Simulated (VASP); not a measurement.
# Si (Fd-3m) in VASP: a series of runs, part 2 of 2

VASP 6.6.1. The steps go on from the part before.

### Step 5. Electric field gradients, PBE

This run uses another cell than the first one, of 20.46 Å³/atom.

Input file INCAR:

```
ALGO     = Normal         # electronic algorithm
EDIFF    = 1E-8           # SCF threshold, eV
ENCUT    = 520            # plane-wave cutoff, eV
GGA      = PE             # functional
ISIF     = 2              # what is computed and relaxed
ISMEAR   = -1             # smearing method
LASPH    = T              # aspherical terms in the spheres
LCHARG   = F              # write CHGCAR
LEFG     = T            
LREAL    = F              # projectors in reciprocal space
LWAVE    = F              # write WAVECAR
NBANDS   = 11             # bands
NELM     = 60             # most SCF steps
PREC     = Accurate       # precision mode
SIGMA    = 0.05           # smearing width, eV
```

Input file KPOINTS:

```
k-points
0
Gamma
  13 13 13
```

Input file POSCAR:

```
Si
1.0
    0.0000000000      2.7349159653      2.7349159653
    2.7349159653      0.0000000000      2.7349159653
    2.7349159653      2.7349159653      0.0000000000
Si
2
Direct
    0.0000000000      0.0000000000      0.0000000000
    0.2500000000      0.2500000000      0.2500000000
```

Potentials or basis: VASP PAW PBE potentials, release 64 (Si).

On the command line:

```
$ cat potpaw_PBE.64/Si/POTCAR > POTCAR
$ mpirun -np 1 vasp_std > vasp.out
```

OUTCAR:

```text
EDIFF = 1E-8
   ENCUT = 520
   GGA = PE
   ISIF = 2
   ISMEAR = -1
   LASPH = T
   LREAL = F
   NELM = 60
   PREC = Accurate

 ion  position               nearest neighbor table
   1  0.000  0.000  0.000-   2 2.37   2 2.37   2 2.37   2 2.37
   2  0.250  0.250  0.250-   1 2.37   1 2.37   1 2.37   1 2.37

  LATTYP: Found a face centered cubic cell.
 ALAT       =     5.4698319306

  Lattice vectors:

 A1 = (   0.0000000000,   2.7349159653,   2.7349159653)
 A2 = (   2.7349159653,   0.0000000000,   2.7349159653)
 A3 = (   2.7349159653,   2.7349159653,   0.0000000000)

Analysis of symmetry for initial positions (statically):
=====================================================================
 Subroutine PRICEL returns:
 Original cell was already a primitive cell.

 Routine SETGRP: Setting up the symmetry group for a
 face centered cubic supercell.

 Subroutine GETGRP returns: Found 48 space group operations
 (whereof 24 operations were pure point group operations)
 out of a pool of 48 trial point group operations.

The static configuration has the point symmetry T_d .
 The point group associated with its full space group is O_h .

Analysis of symmetry for dynamics (positions and initial velocities):
=====================================================================
 Subroutine PRICEL returns:
 Original cell was already a primitive cell.

 Routine SETGRP: Setting up the symmetry group for a
 face centered cubic supercell.

 Subroutine GETGRP returns: Found 48 space group operations
 (whereof 24 operations were pure point group operations)
 out of a pool of 48 trial point group operations.

The dynamic configuration has the point symmetry T_d .
 The point group associated with its full space group is O_h .

 Subroutine INISYM returns: Found 48 space group operations
 (whereof 24 operations are pure point group operations),
 and found     1 'primitive' translations

----------------------------------------------------------------------------------------

                                     Primitive cell

  volume of cell :      40.9131

  direct lattice vectors                    reciprocal lattice vectors
     0.000000000  2.734915965  2.734915965    -0.182820974  0.182820974  0.182820974
     2.734915965  0.000000000  2.734915965     0.182820974 -0.182820974  0.182820974
     2.734915965  2.734915965  0.000000000     0.182820974  0.182820974 -0.182820974

  length of vectors
     3.867755250  3.867755250  3.867755250     0.316655215  0.316655215  0.316655215

  position of ions in fractional coordinates (direct lattice)
     0.000000000  0.000000000  0.000000000
     0.250000000  0.250000000  0.250000000

  ion indices of the primitive-cell ions
   primitive index   ion index
                 1           1
                 2           2

----------------------------------------------------------------------------------------

 KPOINTS: k-points

Automatic generation of k-mesh.
 Grid dimensions read from file:
 generate k-points for:   13   13   13

 Generating k-lattice:
[... 79 lines left out ...]
   IALGO  =     38    algorithm
   IMIX   =      4    mixing-type and parameters
     AMIX     =   0.40;   BMIX     =  1.00
     AMIX_MAG =   1.60;   BMIX_MAG =  1.00
  volume/ion in A,a.u.               =      20.46       138.05
  Fermi-wavevector in a.u.,A,eV,Ry     =   0.950205  1.795628 12.284569  0.902890
  Thomas-Fermi vector in A             =   2.078560
   LORBIT       =      0    0 simple, 1 ext, 2 COOP (PROOUT), +10 PAW based schemes
   GGA     = PE    functional components
   LHFCALC =     F    Hartree Fock is set to
   AEXX    =    0.0000 exact exchange contribution
   IVDW    =     0    specifies the selected vdW correction
   LEPSILON=     F    determine dielectric tensor
   LRPA    =     F    only Hartree local field effects (RPA)
 non-spin polarized calculation
  energy-cutoff  :      520.00
  volume of cell :       40.91
 maximum number of plane-waves:      1117
 NGX is ok and might be reduce to    30
   NGX = 15   NGY = 15   NGZ = 15

 number of electron       8.0000001 magnetization

 Free energy of the ion-electron system (eV)
  ---------------------------------------------------
  ext. energy  EPLUGINS =         0.00000000
  ---------------------------------------------------
  free energy    TOTEN  =       -10.84986107 eV

  energy without entropy =      -10.84985005  energy(sigma->0) =      -10.84985556

 E-fermi :   5.9115     XC(G=0):  -9.3250

 val. band max:        5.6098133580   @ k =   0.0000   0.0000   0.0000
 cond. band min:       6.2460201416   @ k =   0.3846   0.3846   0.0000
 fundamental gap:      0.6362067835
 Fermi energy:         5.9114839416

 k-point     1 :       0.0000    0.0000    0.0000
  band No.  band energies     occupation
      1      -6.2007      2.00000
      2       5.6098      1.99522
      3       5.6098      1.99522
      4       5.6098      1.99522
      5       8.1666      0.00000
      6       8.1666      0.00000
      7       8.1666      0.00000
      8       8.7368      0.00000
      9      13.3188      0.00000
     10      13.3188      0.00000
     11      13.4854      0.00000
[... 309 lines left out ...]
 k-point    24 :       0.4615    0.1538    0.0000
  band No.  band energies     occupation
      1      -4.0208      2.00000
      2      -0.6032      2.00000
      3       3.1565      2.00000
      4       3.8961      2.00000
      5       7.6913      0.00000
      6       9.5109      0.00000
      7      10.1632      0.00000
      8      11.6156      0.00000
      9      15.0337      0.00000
     10      16.3247      0.00000
     11      16.9937      0.00000

 [... further k-points ...]

------------------------ aborting loop because EDIFF is reached ----------------------------------------

  FORCE on cell =-STRESS in cart. coord.  units (eV):
  Direction    XX          YY          ZZ          XY          YZ          ZX
  --------------------------------------------------------------------------------------
  -------------------------------------------------------------------------------------
  Total       -0.0154397     -0.0154397     -0.0154397     -0.0000000     -0.0000000     -0.0000000
  in kB       -0.6046279     -0.6046279     -0.6046279     -0.0000000     -0.0000000     -0.0000000
  external PRESSURE =      -0.6046279 kB  Pullay stress =       0.0000000 kB

 VOLUME and BASIS-vectors are now :
 -----------------------------------------------------------------------------
  energy-cutoff  :      520.00
  volume of cell :       40.91
      direct lattice vectors                 reciprocal lattice vectors
     0.000000000  2.734915965  2.734915965    -0.182820974  0.182820974  0.182820974
     2.734915965  0.000000000  2.734915965     0.182820974 -0.182820974  0.182820974
     2.734915965  2.734915965  0.000000000     0.182820974  0.182820974 -0.182820974

 POSITION                                       TOTAL-FORCE (eV/Angst)
 -----------------------------------------------------------------------------------
      0.00000      0.00000      0.00000         0.000000      0.000000      0.000000
      1.36746      1.36746      1.36746        -0.000000     -0.000000     -0.000000
 -----------------------------------------------------------------------------------
    total drift:                               -0.000000     -0.000000     -0.000000

  FREE ENERGIE OF THE ION-ELECTRON SYSTEM (eV)
  ---------------------------------------------------
  free  energy   TOTEN  =       -10.8498610657 eV

  energy  without entropy=      -10.8498500470  energy(sigma->0) =      -10.84985556

 Electric field gradients (V/A^2)
---------------------------------------------------------------------
 ion       V_xx      V_yy      V_zz      V_xy      V_xz      V_yz
---------------------------------------------------------------------
   1       0.000     0.000    -0.000     0.000     0.000     0.000
   2       0.000     0.000    -0.000     0.000     0.000     0.000
---------------------------------------------------------------------

 Electric field gradients after diagonalization (V/A^2)
 (convention: |V_zz| > |V_xx| > |V_yy|)
----------------------------------------------------------------------
 ion       V_xx      V_yy      V_zz     asymmetry (V_yy - V_xx)/ V_zz
----------------------------------------------------------------------
   1      -0.000    -0.000     0.000       0.000
   2      -0.000    -0.000     0.000       0.000
----------------------------------------------------------------------

           NMR quadrupolar parameters

 Cq : quadrupolar parameter    Cq=e*Q*V_zz/h
 eta: asymmetry parameters     (V_yy - V_xx)/ V_zz
 Q  : nuclear electric quadrupole moment in mb (millibarn)
----------------------------------------------------------------------
 ion       Cq(MHz)       eta       Q (mb)
----------------------------------------------------------------------
   1       0.000       0.000       1.000
   2       0.000       0.000       1.000
----------------------------------------------------------------------
```

It took 25 s on 1 thread of Intel Xeon Platinum 8488C (Sapphire Rapids), shared host; peak memory 0.17 GiB.

Results:

| Quantity | Value |
| --- | --- |
| Free energy | -10.8499 eV |
| Pressure | -0.1 GPa |
| Band gap on the k mesh | 0.64 eV (least direct gap 2.56 eV) |
| Largest electric field gradient by atom | zero within the noise of the run |

Caveat: an odd mesh through Γ misses points on the zone boundary, where band edges can lie.

### Step 6. Electric field gradients, PBE (20.97 Å³/atom)

This run uses another cell than the first one, of 20.97 Å³/atom.

Input file INCAR:

```
SYSTEM = Si
PREC = Accurate
ENCUT = 520
EDIFF = 1E-8
ISMEAR = -1
SIGMA = 0.05
LREAL = .False.
LASPH = .True.
NELM = 100
ALGO = Normal
ISIF = 2
LWAVE = .False.
LCHARG = .False.
GGA = PE
LEFG = .True.
NBANDS = 11
```

Input file KPOINTS:

```
Automatic mesh
0
Gamma
  13 13 13
  0 0 0
```

Input file POSCAR:

```
Si
1.0
    0.0000000000      2.7575196016      2.7575196016
    2.7575196016      0.0000000000      2.7575196016
    2.7575196016      2.7575196016      0.0000000000
Si
2
Direct
    0.0000000000      0.0000000000      0.0000000000
    0.2500000000      0.2500000000      0.2500000000
```

Potentials or basis: VASP PAW PBE potentials, release 64 (Si).

On the command line:

```
$ cat potpaw_PBE.64/Si/POTCAR > POTCAR
$ mpirun -np 1 vasp_std > vasp.out
```

OUTCAR:

```text
SYSTEM = Si
   PREC = Accurate
   ENCUT = 520
   EDIFF = 1E-8
   ISMEAR = -1
   LREAL = .False.
   LASPH = .True.
   NELM = 100
   ISIF = 2
   GGA = PE

 ion  position               nearest neighbor table
   1  0.000  0.000  0.000-   2 2.39   2 2.39   2 2.39   2 2.39
   2  0.250  0.250  0.250-   1 2.39   1 2.39   1 2.39   1 2.39

  LATTYP: Found a face centered cubic cell.
 ALAT       =     5.5150392032

  Lattice vectors:

 A1 = (   0.0000000000,   2.7575196016,   2.7575196016)
 A2 = (   2.7575196016,   0.0000000000,   2.7575196016)
[... 550 lines left out ...]
  ---------------------------------------------------
  free  energy   TOTEN  =       -10.8427588487 eV

  energy  without entropy=      -10.8427511196  energy(sigma->0) =      -10.84275498

 Electric field gradients (V/A^2)
---------------------------------------------------------------------
 ion       V_xx      V_yy      V_zz      V_xy      V_xz      V_yz
---------------------------------------------------------------------
   1      -0.000     0.000    -0.000     0.000     0.000     0.000
   2      -0.000     0.000    -0.000     0.000     0.000     0.000
---------------------------------------------------------------------

 Electric field gradients after diagonalization (V/A^2)
 (convention: |V_zz| > |V_xx| > |V_yy|)
----------------------------------------------------------------------
 ion       V_xx      V_yy      V_zz     asymmetry (V_yy - V_xx)/ V_zz
----------------------------------------------------------------------
   1      -0.000    -0.000     0.000       0.000
   2      -0.000    -0.000     0.000       0.000
----------------------------------------------------------------------

           NMR quadrupolar parameters

 Cq : quadrupolar parameter    Cq=e*Q*V_zz/h
 eta: asymmetry parameters     (V_yy - V_xx)/ V_zz
 Q  : nuclear electric quadrupole moment in mb (millibarn)
----------------------------------------------------------------------
 ion       Cq(MHz)       eta       Q (mb)
----------------------------------------------------------------------
   1       0.000       0.000       1.000
   2       0.000       0.000       1.000
----------------------------------------------------------------------
```

stdout:

```text
POSCAR found type information on POSCAR Si
 POSCAR found :  1 types and       2 ions
 scaLAPACK will be used
 LDA part: xc-table for (Slater+PW92), standard interpolation
 POSCAR, INCAR and KPOINTS ok, starting setup
 FFT: planning ... GRIDC
 FFT: planning ... GRID_SOFT
 FFT: planning ... GRID
 WAVECAR not read
 entering main loop
ion   1

ion   2
```

Run time: 24 s. Hardware: 1 thread of Intel Xeon Platinum 8488C (Sapphire Rapids), shared host; peak memory 0.17 GiB.

Results:

- Free energy: -10.8428 eV
- Pressure: -2.1 GPa
- Band gap on the k mesh: 0.68 eV (least direct gap 2.54 eV)
- Largest electric field gradient by atom: zero within the noise of the run

Caveat: an odd mesh through Γ misses points on the zone boundary, where band edges can lie.

### Step 7. The runs side by side

| cell | gap on the mesh (eV) | pressure (GPa) |
| --- | --- | --- |
| a = 3.802 Å, angles 60.0°, 2 atoms | 0.55 | 5.0 |
| a = 3.835 Å, angles 60.0°, 2 atoms | 0.59 | 2.3 |
| a = 3.868 Å, angles 60.0°, 2 atoms | 0.64 | -0.1 |
| a = 3.900 Å, angles 60.0°, 2 atoms | 0.68 | -2.1 |

Alike in all rows: task electric field gradients; level PBE; potentials or basis VASP PAW PBE potentials, release 64 (Si); no spin polarisation; k mesh 13 × 13 × 13; cutoff (eV) 520; smearing fermi-dirac 0.05 eV.

Caveats: an odd mesh through Γ misses points on the zone boundary, where band edges can lie; the cell stands under pressure (at least some runs).

Total energies depend on the potentials used, so only differences within one code and one set of settings carry meaning.
